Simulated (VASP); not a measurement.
# PbF2 (Aea2) in VASP: notebook, part 3 of 3

VASP 6.6.1. The steps go on from the part before.

## 4. Single point, PBEsol

This run uses another cell than the first one, of 18.52 Å³/atom.

The input, INCAR:

```
PREC = Accurate ; ENCUT = 520
EDIFF = 1E-6 ; ISMEAR = 0
SIGMA = 0.01 ; LREAL = F
LASPH = T ; NELM = 100
ALGO = Normal ; ISIF = 2
LWAVE = F ; LCHARG = F
GGA = PS ; NBANDS = 37
```

The input, KPOINTS:

```
Automatic mesh
0
Gamma
  4 6 6
```

The input, POSCAR:

```
PbF2
1.0
    6.0639515733      0.0000000000      0.0000000000
    0.0000000000      3.0219317052      3.0312278660
    0.0000000000     -3.0219317052      3.0312278660
Pb F
2 4
Direct
    0.5000000000      0.9774790000      0.9774790000
    0.0000000000      0.4774790000      0.4774790000
    0.7647730000      0.9736080000      0.4586660000
    0.2352270000      0.4586660000      0.9736080000
    0.7352270000      0.4736080000      0.9586660000
    0.2647730000      0.9586660000      0.4736080000
```

Potentials or basis: VASP PAW PBE potentials, release 64 (Pb_d, F).

On the command line:

```
cat potpaw_PBE.64/Pb_d/POTCAR potpaw_PBE.64/F/POTCAR > POTCAR
mpirun -np 1 vasp_std > vasp.out
```

OUTCAR:

```text
PREC = Accurate
   ENCUT = 520
   EDIFF = 1E-6
   ISMEAR = 0
   LREAL = F
   LASPH = T
   NELM = 100
   ISIF = 2
   GGA = PS

 ion  position               nearest neighbor table
   1  0.500  0.977  0.977-   5 2.56   6 2.56   6 2.59   5 2.59   3 2.61   4 2.61   4 2.74   3 2.74

   2  0.000  0.477  0.477-   3 2.56   4 2.56   4 2.59   3 2.59   5 2.61   6 2.61   5 2.74   6 2.74

   3  0.765  0.974  0.459-   2 2.56   2 2.59   1 2.61   1 2.74
   4  0.235  0.459  0.974-   2 2.56   2 2.59   1 2.61   1 2.74
   5  0.735  0.474  0.959-   1 2.56   1 2.59   2 2.61   2 2.74
   6  0.265  0.959  0.474-   1 2.56   1 2.59   2 2.61   2 2.74

  LATTYP: Found a base centered orthorhombic cell.
 ALAT       =     6.0438634104
 B/A-ratio  =     1.0030762313
 C/A-ratio  =     1.0033237288

  Lattice vectors:

 A1 = (   0.0000000000,   3.0219317052,  -3.0312278660)
 A2 = (   0.0000000000,   3.0219317052,   3.0312278660)
 A3 = (   6.0639515733,   0.0000000000,   0.0000000000)

Analysis of symmetry for initial positions (statically):
=====================================================================
 Subroutine PRICEL returns:
 Original cell was already a primitive cell.

 Routine SETGRP: Setting up the symmetry group for a
 base centered orthorhombic supercell.

 Subroutine GETGRP returns: Found  4 space group operations
 (whereof  2 operations were pure point group operations)
 out of a pool of  8 trial point group operations.

The static configuration has the point symmetry C_2 .
 The point group associated with its full space group is C_2v.

Analysis of symmetry for dynamics (positions and initial velocities):
=====================================================================
 Subroutine PRICEL returns:
 Original cell was already a primitive cell.

 Routine SETGRP: Setting up the symmetry group for a
 base centered orthorhombic supercell.

 Subroutine GETGRP returns: Found  4 space group operations
 (whereof  2 operations were pure point group operations)
 out of a pool of  8 trial point group operations.

The dynamic configuration has the point symmetry C_2 .
 The point group associated with its full space group is C_2v.

 Subroutine INISYM returns: Found  4 space group operations
 (whereof  2 operations are pure point group operations),
 and found     1 'primitive' translations

----------------------------------------------------------------------------------------

                                     Primitive cell

  volume of cell :     111.0936

  direct lattice vectors                    reciprocal lattice vectors
     6.063951573  0.000000000  0.000000000     0.164908969  0.000000000  0.000000000
     0.000000000  3.021931705  3.031227866     0.000000000  0.165457081  0.164949658
     0.000000000 -3.021931705  3.031227866     0.000000000 -0.165457081  0.164949658

  length of vectors
     6.063951573  4.280235228  4.280235228     0.164908969  0.233633122  0.233633122

  position of ions in fractional coordinates (direct lattice)
     0.500000000  0.977479000  0.977479000
     0.000000000  0.477479000  0.477479000
     0.764773000  0.973608000  0.458666000
     0.235227000  0.458666000  0.973608000
     0.735227000  0.473608000  0.958666000
     0.264773000  0.958666000  0.473608000

  ion indices of the primitive-cell ions
   primitive index   ion index
                 1           1
                 2           2
                 3           3
                 4           4
                 5           5
[... 52 lines left out ...]
  0.250000 -0.333333  0.166667      8.000000
  0.500000 -0.333333  0.166667      4.000000
 [... further k-points ...]
   k-points           NKPTS =     39   k-points in BZ     NKDIM =     39   number of bands    NBANDS=     37
   number of dos      NEDOS =    301   number of ions     NIONS =      6
   total plane-waves  NPLWV =  49152
   dimension x,y,z NGX =    48 NGY =   32 NGZ =   32
   dimension x,y,z NGXF=    96 NGYF=   64 NGZF=   64
   ions per type =               2   4
   NGX,Y,Z   is equivalent  to a cutoff of  13.16, 12.43, 12.43 a.u.
   NGXF,Y,Z  is equivalent  to a cutoff of  26.32, 24.86, 24.86 a.u.
 SYSTEM =  unknown system
   PREC   = accura    normal or accurate (medium, high low for compatibility)
   ISTART =      0    job   : 0-new  1-cont  2-samecut
   ICHARG =      2    charge: 1-file 2-atom 10-const
   ISPIN  =      1    spin polarized calculation?
   LNONCOLLINEAR =      F non collinear calculations
   LSORBIT =      F    spin-orbit coupling
   LASPH  =      T    aspherical Exc in radial PAW
   ENCUT  =  520.0 eV  38.22 Ry    6.18 a.u.  11.27  7.96  7.96*2*pi/ulx,y,z
   NELM   =    100;   NELMIN=  2; NELMDL= -5     # of ELM steps
   EDIFF  = 0.1E-05   stopping-criterion for ELM
   LREAL  =      F    real-space projection
   EDIFFG = 0.1E-04   stopping-criterion for IOM
   NSW    =      0    number of steps for IOM
   IBRION =     -1    ionic relax: 0-MD 1-quasi-New 2-CG
   NFREE  =      0    steps in history (QN), initial steepest desc. (CG)
   ISIF   =      2    stress and relaxation
   ISYM   =      2    0-nonsym 1-usesym 2-fastsym
   POTIM  = 0.5000    time-step for ionic-motion
   TEBEG  =    0.0;   TEEND  =   0.0 temperature during run
   PSTRESS=    0.0 pullay stress
   NELECT =      56.0000    total number of electrons
   NUPDOWN=      -1.0000    fix difference up-down
   EMIN   =  10.00;   EMAX   =-10.00  energy-range for DOS
   EFERMI =   0.00;   METHOD = LEGACY
   ISMEAR =     0;   SIGMA  =   0.01  broadening in eV -4-tet -1-fermi 0-gaus
   EFERMI_NEDOS =   21; number of points for ismear=-14 and -15
   IALGO  =     38    algorithm
   IMIX   =      4    mixing-type and parameters
     AMIX     =   0.40;   BMIX     =  1.00
     AMIX_MAG =   1.60;   BMIX_MAG =  1.00
  volume/ion in A,a.u.               =      18.52       124.95
  Fermi-wavevector in a.u.,A,eV,Ry     =   1.302890  2.462106 23.096205  1.697523
  Thomas-Fermi vector in A             =   2.433929
   LORBIT       =      0    0 simple, 1 ext, 2 COOP (PROOUT), +10 PAW based schemes
   GGA     = PS    functional components
   LHFCALC =     F    Hartree Fock is set to
   AEXX    =    0.0000 exact exchange contribution
   IVDW    =     0    specifies the selected vdW correction
   LEPSILON=     F    determine dielectric tensor
   LRPA    =     F    only Hartree local field effects (RPA)
 non-spin polarized calculation
 Gauss-broadening in eV      SIGMA  =   0.01
  energy-cutoff  :      520.00
  volume of cell :      111.09
 maximum number of plane-waves:      3048
 NGX is ok and might be reduce to    48

 number of electron      56.0000003 magnetization

 Free energy of the ion-electron system (eV)
  ---------------------------------------------------
  ext. energy  EPLUGINS =         0.00000000
  ---------------------------------------------------
  free energy    TOTEN  =       -29.72698573 eV

  energy without entropy =      -29.72698573  energy(sigma->0) =      -29.72698573

 E-fermi :   1.0905     XC(G=0):  -9.3267

 val. band max:        1.0136459021   @ k =   0.5000   0.5000   0.5000
 cond. band min:       5.2984804009   @ k =   0.0000   0.0000   0.0000
 fundamental gap:      4.2848344987
 Fermi energy:         1.0904906116

 k-point     1 :       0.0000    0.0000    0.0000
  band No.  band energies     occupation
      1     -19.5105      2.00000
      2     -19.2748      2.00000
      3     -19.1810      2.00000
      4     -18.9865      2.00000
      5     -13.3260      2.00000
      6     -13.3254      2.00000
[... 949 lines left out ...]
     36      12.6555      0.00000
     37      14.4806      0.00000

 [... further k-points ...]

------------------------ aborting loop because EDIFF is reached ----------------------------------------

  FORCE on cell =-STRESS in cart. coord.  units (eV):
  Direction    XX          YY          ZZ          XY          YZ          ZX
  --------------------------------------------------------------------------------------
  -------------------------------------------------------------------------------------
  Total       -3.4587118     -3.3870320     -3.4596367      0.0000000      0.0000000      0.0000000
  in kB      -49.8810989    -48.8473416    -49.8944379      0.0000000      0.0000000      0.0000000
  external PRESSURE =     -49.5409594 kB  Pullay stress =       0.0000000 kB

 VOLUME and BASIS-vectors are now :
 -----------------------------------------------------------------------------
  energy-cutoff  :      520.00
  volume of cell :      111.09
      direct lattice vectors                 reciprocal lattice vectors
     6.063951573  0.000000000  0.000000000     0.164908969  0.000000000  0.000000000
     0.000000000  3.021931705  3.031227866     0.000000000  0.165457081  0.164949658
     0.000000000 -3.021931705  3.031227866     0.000000000 -0.165457081  0.164949658

 POSITION                                       TOTAL-FORCE (eV/Angst)
 -----------------------------------------------------------------------------------
      3.03198      0.00000      5.92592         0.000000     -0.000000     -0.008902
      0.00000      0.00000      2.89470         0.000000     -0.000000     -0.008902
      4.63755      1.55612      4.34155        -0.022417     -0.028560      0.004451
      1.42641     -1.55612      4.34155         0.022417      0.028560      0.004451
      4.45838     -1.46581      4.34155         0.022417     -0.028560      0.004451
      1.60557      1.46581      4.34155        -0.022417      0.028560      0.004451
 -----------------------------------------------------------------------------------
    total drift:                                0.000000     -0.000001      0.003455

  FREE ENERGIE OF THE ION-ELECTRON SYSTEM (eV)
  ---------------------------------------------------
  free  energy   TOTEN  =       -29.7269857301 eV

  energy  without entropy=      -29.7269857301  energy(sigma->0) =      -29.72698573
```

It took 79 s on 1 thread of Intel Xeon Platinum 8488C (Sapphire Rapids), shared host; peak memory 0.28 GiB.

What came out:

* Free energy: -29.7270 eV
* Pressure: -5.0 GPa
* Largest force: 0.037 eV/Å
* Band gap on the k mesh: 4.28 eV

Forces on the atoms (eV/Å):
```
Pb   0.000  0.000 -0.009
Pb   0.000  0.000 -0.009
F   -0.022 -0.029  0.004
F    0.022  0.029  0.004
F    0.022 -0.029  0.004
F   -0.022  0.029  0.004
```

Caveat: the cell stands under tension; the PAW data sets were made with another functional, which shifts forces and pressure a little; spin-orbit coupling is left out, which moves the levels of the heavy elements.

## 5. Single point, PBEsol

This run uses another cell than the first one, of 18.88 Å³/atom.

The input, INCAR:

```
SYSTEM = PbF2
ALGO = Normal ; EDIFF = 1E-6
ENCUT = 520 ; GGA = PS
ISIF = 2 ; ISMEAR = 0
LASPH = .TRUE. ; LCHARG = .FALSE.
LREAL = .FALSE. ; LWAVE = .FALSE.
NBANDS = 37 ; NELM = 100
PREC = Accurate ; SIGMA = 0.01
```

The input, KPOINTS:

```
k-points
0
G
  4 6 6
  0 0 0
```

POSCAR, as its differences from that of step 4:

```diff
@@ -2,5 +2,5 @@
 1.0
-    6.0639515733      0.0000000000      0.0000000000
-    0.0000000000      3.0219317052      3.0312278660
-    0.0000000000     -3.0219317052      3.0312278660
+    6.1033289855      0.0000000000      0.0000000000
+    0.0000000000      3.0415551882      3.0509117153
+    0.0000000000     -3.0415551882      3.0509117153
 Pb F
```

On the command line:

```
cat potpaw_PBE.64/Pb_d/POTCAR potpaw_PBE.64/F/POTCAR > POTCAR
mpirun -np 1 vasp_std > vasp.out
```

It took 85 s on 1 thread of Intel Xeon Platinum 8488C (Sapphire Rapids), shared host; peak memory 0.28 GiB.

Results (log left out):

```
Free energy            : -29.6570 eV
Pressure               : -5.9 GPa
Largest force          : 0.026 eV/Å
Band gap on the k mesh : 4.28 eV
```

Forces in eV/Å, atoms in the order of the input:
```
Pb   0.000  0.000  0.004
Pb   0.000  0.000  0.004
F   -0.011 -0.024 -0.002
F    0.011  0.024 -0.002
F    0.011 -0.024 -0.002
F   -0.011  0.024 -0.002
```

Stress tensor (GPa, compression positive):
```
-5.94  0.00  0.00
 0.00 -5.85  0.00
 0.00  0.00 -5.95
```

Levels at points of the mesh, in eV from the valence-band top:
| k point | band 25 | band 26 | band 27 | band 28 | band 29 | band 30 | band 31 | band 32 |
| --- | --- | --- | --- | --- | --- | --- | --- | --- |
| (0.00, 0.00, 0.00) | -1.20 | -1.17 | -1.11 | -0.16 | 4.28 | 6.52 | 6.58 | 6.58 |
| (0.50, 0.00, 0.00) | -1.25 | -1.25 | -0.81 | -0.81 | 4.95 | 4.95 | 7.08 | 7.08 |
| (0.00, 0.50, 0.00) | -1.24 | -1.24 | -0.19 | -0.19 | 5.33 | 5.33 | 6.45 | 6.45 |
| (0.50, 0.50, 0.00) | -1.68 | -1.68 | 0.00 | 0.00 | 4.91 | 4.91 | 7.21 | 7.21 |
| (0.00, 0.50, 0.50) | -1.16 | -1.14 | -0.13 | -0.12 | 4.29 | 4.29 | 7.38 | 7.47 |
| (0.50, 0.50, 0.50) | -1.12 | -1.12 | 0.00 | 0.00 | 5.79 | 5.79 | 5.80 | 5.80 |

Caveat: the cell stands under tension; the PAW data sets were made with another functional, which shifts forces and pressure a little; spin-orbit coupling is left out, which moves the levels of the heavy elements.

## 6. Overview

| cell | gap on the mesh (eV) | pressure (GPa) | largest force (eV/Å) |
| --- | --- | --- | --- |
| a = 5.984, b = 4.224, c = 4.224 Å, angles 89.8, 90.0, 90.0°, 6 atoms | 4.28 | -2.7 | 0.06 |
| a = 6.024, b = 4.252, c = 4.252 Å, angles 89.8, 90.0, 90.0°, 6 atoms | 4.29 | -3.9 | 0.05 |
| a = 6.064, b = 4.280, c = 4.280 Å, angles 89.8, 90.0, 90.0°, 6 atoms | 4.28 | -5.0 | 0.04 |
| a = 6.103, b = 4.308, c = 4.308 Å, angles 89.8, 90.0, 90.0°, 6 atoms | 4.28 | -5.9 | 0.03 |

Alike in all rows: task single point; level PBEsol; potentials or basis VASP PAW PBE potentials, release 64 (Pb_d, F); no spin polarisation; k mesh 4 × 6 × 6; cutoff (eV) 520; smearing gaussian 0.01 eV.

Caveats: the PAW data sets were made with another functional, which shifts forces and pressure a little; spin-orbit coupling is left out, which moves the levels of the heavy elements; the cell stands under tension (at least some runs).

Absolute energies hang on the potentials; compare differences alone.
